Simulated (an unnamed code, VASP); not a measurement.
## Two plane-wave programs on ZnSe

```
CELL_PARAMETERS angstrom
-0.02385 2.82102 2.84487
2.82102 -0.02385 2.84487
2.79717 2.79717 0.00000
ATOMIC_POSITIONS crystal
Zn 0.99857 0.99857 0.00143
Se 0.25143 0.25143 0.24857
```

Change from the starting cell: strained cell.

Alike in both runs: functional PBEsol; k mesh 8 × 8 × 8; occupations gaussian, width 0.02 eV; no spin polarisation.

The unnamed code relaxed the structure, and its values are those at the end. VASP's run is a single point on that final structure, the one shown.

|  | VASP | unnamed code |
| --- | --- | --- |
| version | VASP 6.6.1 | unnamed code |
| potentials or method | VASP PAW PBE potentials, release 64 (Zn, Se) | scalar-relativistic, plane waves, PAW |
| plane-wave cutoff (eV) | 500 | 600 |
| valence electrons in the cell | 18 | 28 |

```csv
,VASP,unnamed code,unnamed code less VASP
gap on the k mesh at the Fermi level (eV),1.13,1.12,-0.005
least direct gap on the mesh (eV),1.13,1.12,-0.005
pressure (GPa),-0.6,-0.8,-0.24
```

VASP's potentials were made for PBE, not for PBEsol, and the unnamed code warns of the same on its side. The functional is the same, so the differences come from potentials, cutoffs and numerics. VASP's potentials hold 18 valence electrons a cell and the unnamed code's 28, so a difference there can come from the potentials and not from the codes. The unnamed code's warnings: stress scf threshold loose.

Time and hardware:

- unnamed code: 14 s of wall time on 4 threads of an AMD EPYC 7R43 (Zen 3), started by `dft run input.yaml --threads 4 --pin off --max-ram 10240MiB --backend cpu --events-out ev --progress --plain --runs-dir out`.

Each time is that of a single run on a shared host, so it is rough. The unnamed code's time covers its whole relaxation, of 3 steps. The unnamed code was a development build. These times show the scale of the cost.
